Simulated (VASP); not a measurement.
**TaN: single point with PBE**

The system is TaN.

```
Ta N
1.0
     2.91690    0.00000    0.00000
    -1.45845    2.52611    0.00000
     0.00000    0.00000    5.91423
Ta N
2 2
Cartesian
  -0.1500 -0.1500 0.0000
  0.1500 0.1500 2.9571
  0.0000 1.6841 1.4786
  1.4584 0.8420 4.4357
```

This cell differs from its parent crystal: atoms displaced along several vibrational modes.

- Program: VASP 6.6.1
- Task: single point
- Functional: PBE
- Potentials or basis: VASP PAW PBE potentials, release 64 (Ta_pv, N)
- Cutoff: 520 eV
- k mesh: 15 × 15 × 8
- Occupations: gaussian, width 0.15 eV
- Spin: no spin polarisation

```json
{
  "Pressure": "7.4 GPa",
  "Largest force": "2.575 eV/Å",
  "Band gap on the k mesh": "zero (bands 16 and 17 overlap by 0.66 eV)"
}
```

Forces in eV/Å, atoms in the order of the input:
```
Ta   1.821  1.820 -0.063
Ta  -1.821 -1.820 -0.063
N   -0.247 -0.002  0.063
N    0.247  0.002  0.063
```

Stress tensor (GPa, compression positive):
```
 5.56  1.92  0.00
 1.92  5.57  0.00
 0.00  0.00 11.11
```

Levels at points of the mesh, in eV from the Fermi level:
| k point | band 12 | band 13 | band 14 | band 15 | band 16 | band 17 | band 18 | band 19 | band 20 | band 21 |
| --- | --- | --- | --- | --- | --- | --- | --- | --- | --- | --- |
| (0.00, 0.00, 0.00) | -4.19 | -3.40 | -2.55 | -2.43 | -0.39 | -0.23 | 0.56 | 0.78 | 2.12 | 3.14 |
| (0.00, 0.00, 0.50) | -4.01 | -3.93 | -3.93 | -0.60 | -0.60 | 0.91 | 0.91 | 0.93 | 0.93 | 4.06 |

Run time: 7.9 min on 1 thread of Intel(R) Xeon(R) Platinum 8488C (Sapphire Rapids), with other jobs on the host, peak memory 0.58 GiB.

Caveat: the cell differs from its parent crystal (atoms displaced along several vibrational modes); the stress differs along the axes, from 6 to 11 GPa; spin-orbit coupling is left out, which moves the levels of the heavy elements; forces of over 1 eV/Å act on the atoms, so gaps and moduli don't describe the material at rest.
